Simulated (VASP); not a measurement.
# Si4N (I4/mmm) in VASP: single point with PBE

Aim: the single point of Si4N with PBE.

Program: VASP 6.6.1. These are calculated values, not measurements. Logs are shortened: lines on timing, memory, paths and dates and some standing lists are left out, and cuts for length are marked.

### 1 The cell of the first run

Symmetry: I4/mmm, No. 139, tetragonal system. Conventional cell: a = 3.754 Å, b = 3.754 Å, c = 9.867 Å, α = 90.00°, β = 90.00°, γ = 90.00°. Si (site symmetry -4m2) has 6 Si at 2.47 to 2.65 Å and 4 N at 3.10 Å within 3.3 Å. Si (site symmetry mmm) has 2 N at 1.88 Å and 2 Si at 2.47 Å within 2.5 Å. N (site symmetry 4/mmm) has 4 Si at 1.88 Å within 2.5 Å.

The cell was generated, and may not be a known phase.

### 2 Single point, PBE

The input, INCAR:

```
SYSTEM = Si4N
  PREC = Accurate
  ENCUT = 600
  EDIFF = 1E-6
  ISMEAR = 0
  SIGMA = 0.2
  LREAL = .FALSE.
  LASPH = .TRUE.
  NELM = 120
  ALGO = Normal
  ISIF = 2
  LWAVE = .FALSE.
  LCHARG = .FALSE.
  GGA = PE
  NBANDS = 18
  GGA_COMPAT = .FALSE.
```

The input, KPOINTS:

```
regular mesh
0
G
  5 5 5
  0 0 0
```

The input, POSCAR:

```
Si4N
1.0
   -1.8769001271      1.8769001271      4.9335547149
    1.8769001271     -1.8769001271      4.9335547149
    1.8769001271      1.8769001271     -4.9335547149
Si N
4 1
Direct
    0.7500000000      0.2500000000      0.5000000000
    0.2500000000      0.7500000000      0.5000000000
    0.5000000000      0.0000000000      0.5000000000
    0.0000000000      0.5000000000      0.5000000000
    0.5000000000      0.5000000000      0.0000000000
```

Potentials or basis: VASP PAW PBE potentials, release 64 (Si, N).

Command:

```bash
$ cat potpaw_PBE.64/Si/POTCAR potpaw_PBE.64/N/POTCAR > POTCAR
$ mpirun -np 1 vasp_std > vasp.out
```

OUTCAR:

```text
SYSTEM = Si4N
   PREC = Accurate
   ENCUT = 600
   EDIFF = 1E-6
   ISMEAR = 0
   LREAL = .FALSE.
   LASPH = .TRUE.
   NELM = 120
   ISIF = 2
   GGA = PE

 ion  position               nearest neighbor table
   1  0.750  0.250  0.500-   3 2.47   4 2.47   2 2.65   2 2.65   2 2.65   2 2.65
   2  0.250  0.750  0.500-   3 2.47   4 2.47   1 2.65   1 2.65   1 2.65   1 2.65
   3  0.500  0.000  0.500-   5 1.88   5 1.88   1 2.47   2 2.47   4 2.65   4 2.65   4 2.65   4 2.65

   4  0.000  0.500  0.500-   5 1.88   5 1.88   1 2.47   2 2.47   3 2.65   3 2.65   3 2.65   3 2.65

   5  0.500  0.500  0.000-   3 1.88   4 1.88   3 1.88   4 1.88

  LATTYP: Found a body centered tetragonal cell.
 ALAT       =     3.7538002542
 C/A-ratio  =     2.6285653902

  Lattice vectors:

 A1 = (  -1.8769001271,   1.8769001271,   4.9335547149)
 A2 = (   1.8769001271,  -1.8769001271,   4.9335547149)
 A3 = (   1.8769001271,   1.8769001271,  -4.9335547149)

Analysis of symmetry for initial positions (statically):
=====================================================================
 Subroutine PRICEL returns:
 Original cell was already a primitive cell.

 Routine SETGRP: Setting up the symmetry group for a
 body centered tetragonal supercell.

 Subroutine GETGRP returns: Found 16 space group operations
 (whereof 16 operations were pure point group operations)
 out of a pool of 16 trial point group operations.

The static configuration has the point symmetry D_4h.

Analysis of symmetry for dynamics (positions and initial velocities):
=====================================================================
 Subroutine PRICEL returns:
 Original cell was already a primitive cell.

 Routine SETGRP: Setting up the symmetry group for a
 body centered tetragonal supercell.

 Subroutine GETGRP returns: Found 16 space group operations
 (whereof 16 operations were pure point group operations)
 out of a pool of 16 trial point group operations.

The dynamic configuration has the point symmetry D_4h.

 Subroutine INISYM returns: Found 16 space group operations
 (whereof 16 operations are pure point group operations),
 and found     1 'primitive' translations

----------------------------------------------------------------------------------------

                                     Primitive cell

  volume of cell :      69.5188

  direct lattice vectors                    reciprocal lattice vectors
    -1.876900127  1.876900127  4.933554715     0.000000000  0.266396700  0.101346803
[... 90 lines left out ...]
   NFREE  =      0    steps in history (QN), initial steepest desc. (CG)
   ISIF   =      2    stress and relaxation
   ISYM   =      2    0-nonsym 1-usesym 2-fastsym
   POTIM  = 0.5000    time-step for ionic-motion
   TEBEG  =    0.0;   TEEND  =   0.0 temperature during run
   PSTRESS=    0.0 pullay stress
   NELECT =      21.0000    total number of electrons
   NUPDOWN=      -1.0000    fix difference up-down
   EMIN   =  10.00;   EMAX   =-10.00  energy-range for DOS
   EFERMI =   0.00;   METHOD = LEGACY
   ISMEAR =     0;   SIGMA  =   0.20  broadening in eV -4-tet -1-fermi 0-gaus
   EFERMI_NEDOS =   21; number of points for ismear=-14 and -15
   IALGO  =     38    algorithm
   IMIX   =      4    mixing-type and parameters
     AMIX     =   0.40;   BMIX     =  1.00
     AMIX_MAG =   1.60;   BMIX_MAG =  1.00
  volume/ion in A,a.u.               =      13.90        93.83
  Fermi-wavevector in a.u.,A,eV,Ry     =   1.098451  2.075771 16.416702  1.206594
  Thomas-Fermi vector in A             =   2.234828
   LORBIT       =      0    0 simple, 1 ext, 2 COOP (PROOUT), +10 PAW based schemes
   GGA     = PE    functional components
   LHFCALC =     F    Hartree Fock is set to
   AEXX    =    0.0000 exact exchange contribution
   IVDW    =     0    specifies the selected vdW correction
   LEPSILON=     F    determine dielectric tensor
   LRPA    =     F    only Hartree local field effects (RPA)
 non-spin polarized calculation
 Gauss-broadening in eV      SIGMA  =   0.20
  energy-cutoff  :      600.00
  volume of cell :       69.52
 maximum number of plane-waves:      2352
 NGX is ok and might be reduce to    48

 number of electron      20.9999999 magnetization

 Free energy of the ion-electron system (eV)
  ---------------------------------------------------
  ext. energy  EPLUGINS =         0.00000000
  ---------------------------------------------------
  free energy    TOTEN  =       -27.42215905 eV

  energy without entropy =      -27.39742005  energy(sigma->0) =      -27.40978955

 E-fermi :   8.1785     XC(G=0): -10.8722

 val. band max:        8.1383065999   @ k =  -0.2000   0.2000   0.2000
 cond. band min:       8.1892484696   @ k =  -0.2000  -0.2000   0.2000
 fundamental gap:      0.0509418697
 Fermi energy:         8.1784671247

 k-point     1 :       0.0000    0.0000    0.0000
  band No.  band energies     occupation
      1      -9.3436      2.00000
      2      -2.1411      2.00000
      3       0.8301      2.00000
      4       0.8301      2.00000
      5       0.9931      2.00000
      6       3.5539      2.00000
[... 355 lines left out ...]
      5       1.4319      2.00000
      6       3.5284      2.00000
[... 10 lines left out ...]
     17      13.3676      0.00000
     18      13.3676      0.00000

------------------------ aborting loop because EDIFF is reached ----------------------------------------

  FORCE on cell =-STRESS in cart. coord.  units (eV):
  Direction    XX          YY          ZZ          XY          YZ          ZX
  --------------------------------------------------------------------------------------
  -------------------------------------------------------------------------------------
  Total        0.0005347      0.0005347     -0.0106277      0.0000000     -0.0000000      0.0000000
  in kB        0.0123227      0.0123227     -0.2449326      0.0000000     -0.0000000      0.0000000
  external PRESSURE =      -0.0734291 kB  Pullay stress =       0.0000000 kB

 VOLUME and BASIS-vectors are now :
 -----------------------------------------------------------------------------
  energy-cutoff  :      600.00
  volume of cell :       69.52
      direct lattice vectors                 reciprocal lattice vectors
    -1.876900127  1.876900127  4.933554715     0.000000000  0.266396700  0.101346803
     1.876900127 -1.876900127  4.933554715     0.266396700  0.000000000  0.101346803
     1.876900127  1.876900127 -4.933554715     0.266396700  0.266396700  0.000000000

 POSITION                                       TOTAL-FORCE (eV/Angst)
 -----------------------------------------------------------------------------------
     -0.00000      1.87690      2.46678         0.000000     -0.000000     -0.000000
      1.87690     -0.00000      2.46678        -0.000000     -0.000000     -0.000000
      0.00000      1.87690      0.00000        -0.000000      0.000000      0.000000
      1.87690      0.00000      0.00000        -0.000000      0.000000      0.000000
      0.00000      0.00000      4.93355        -0.000000      0.000000      0.000000
 -----------------------------------------------------------------------------------
    total drift:                                0.000000     -0.000000      0.000000

  FREE ENERGIE OF THE ION-ELECTRON SYSTEM (eV)
  ---------------------------------------------------
  free  energy   TOTEN  =       -27.4221590546 eV

  energy  without entropy=      -27.3974200515  energy(sigma->0) =      -27.40978955
```

OSZICAR:

```text
N       E                     dE             d eps       ncg     rms          rms(c)
DAV:   1     0.582079186706E+02    0.58208E+02   -0.97855E+03   648   0.111E+03
DAV:   2    -0.241993600648E+02   -0.82407E+02   -0.79208E+02   830   0.186E+02
DAV:   3    -0.294379476653E+02   -0.52386E+01   -0.51375E+01   846   0.452E+01
DAV:   4    -0.294933625194E+02   -0.55415E-01   -0.55371E-01   848   0.514E+00
DAV:   5    -0.294938543448E+02   -0.49183E-03   -0.49178E-03   880   0.476E-01    0.107E+01
DAV:   6    -0.275521754116E+02    0.19417E+01   -0.11810E+01   858   0.260E+01    0.591E+00
DAV:   7    -0.274252090547E+02    0.12697E+00   -0.20961E+00   714   0.897E+00    0.301E+00
DAV:   8    -0.274268665975E+02   -0.16575E-02   -0.24336E-01   746   0.296E+00    0.101E+00
DAV:   9    -0.274219445426E+02    0.49221E-02   -0.24696E-02   816   0.105E+00    0.237E-01
DAV:  10    -0.274221556082E+02   -0.21107E-03   -0.56325E-03   796   0.518E-01    0.140E-01
DAV:  11    -0.274221613401E+02   -0.57319E-05   -0.36219E-04   786   0.139E-01    0.401E-02
DAV:  12    -0.274221621538E+02   -0.81367E-06   -0.80090E-05   818   0.537E-02    0.210E-02
DAV:  13    -0.274221593505E+02    0.28033E-05   -0.68931E-06   770   0.182E-02    0.705E-03
DAV:  14    -0.274221590546E+02    0.29590E-06   -0.87661E-07   400   0.641E-03
   1 F= -.27422159E+02 E0= -.27409790E+02  d E =-.247390E-01
```

stdout:

```text
POSCAR found type information on POSCAR SiN
 POSCAR found :  2 types and       5 ions
 scaLAPACK will be used
 LDA part: xc-table for (Slater+PW92), standard interpolation
 POSCAR, INCAR and KPOINTS ok, starting setup
 FFT: planning ... GRIDC
 FFT: planning ... GRID_SOFT
 FFT: planning ... GRID
 WAVECAR not read
 entering main loop
```

It took 2.3 min on 1 thread of Intel Xeon (Emerald Rapids), shared host; peak memory 0.29 GiB.

Results:

```
Free energy            : -27.4222 eV
Pressure               : 0.0 GPa
Band gap on the k mesh : zero (an odd number of electrons rules out a gap without spin polarisation)
```

Levels at points of the mesh, in eV from the Fermi level:
```csv
k point,band 6,band 7,band 8,band 9,band 10,band 11,band 12,band 13,band 14,band 15
"(0.00, 0.00, 0.00)",-4.62,-3.56,-3.01,-1.45,-1.45,-0.24,3.00,3.00,4.28,6.26
```

Caveat: an odd number of electrons without spin polarisation forces a metal; a magnetic or distorted state may lie lower.

The gap in the log of VASP goes by the Fermi energy; the results here count the filled bands.